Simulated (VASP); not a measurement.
AgCl:

```
Ag Cl
1.0
     3.39559    0.00000    0.00000
     0.00000    3.39559    0.00000
     0.00000    0.00000    3.39559
Ag Cl
1 1
Direct
  0.00000 0.00000 0.00000
  0.50000 0.50000 0.50000
```

Program: VASP 6.6.1. Alike in all runs: task single point; no spin polarisation; cell as given; k mesh 4 × 4 × 4; smearing gaussian 0.01 eV.

Problem. Order these runs on this cell by their pressure, lowest first.
A. level LDA; potentials or basis VASP PAW LDA potentials, release 64 (Ag, Cl); cutoff (eV) 500
B. level PBEsol; potentials or basis VASP PAW PBE potentials, release 64 (Ag, Cl); cutoff (eV) 500
C. level HSE06; potentials or basis VASP PAW PBE potentials, release 64 (Ag, Cl); cutoff (eV) 400; grid for exact exchange (PRECFOCK) Normal; share of exact exchange 0.25; screening parameter 0.2079 1/Å

Solution. A (-6.0 GPa), B (-3.0 GPa), C (1.1 GPa).

Caveats: all runs use coarse meshes; the structure was generated, so it needn't be the stable form of AgCl; the PAW data sets were made with another functional, which shifts forces and pressure a little (at least some runs).

Wall time of the runs with 2 atoms in the input: LDA single point, 6.6 s; PBEsol single point, 7.2 s; HSE06 single point, 5 min. They ran on one MPI rank of AMD EPYC 7R13 (Zen 3). Launch command: `mpirun -np 1 vasp_std > vasp.out`. This isn't a like-for-like benchmark. The hosts were shared with other jobs, which can slow a run.
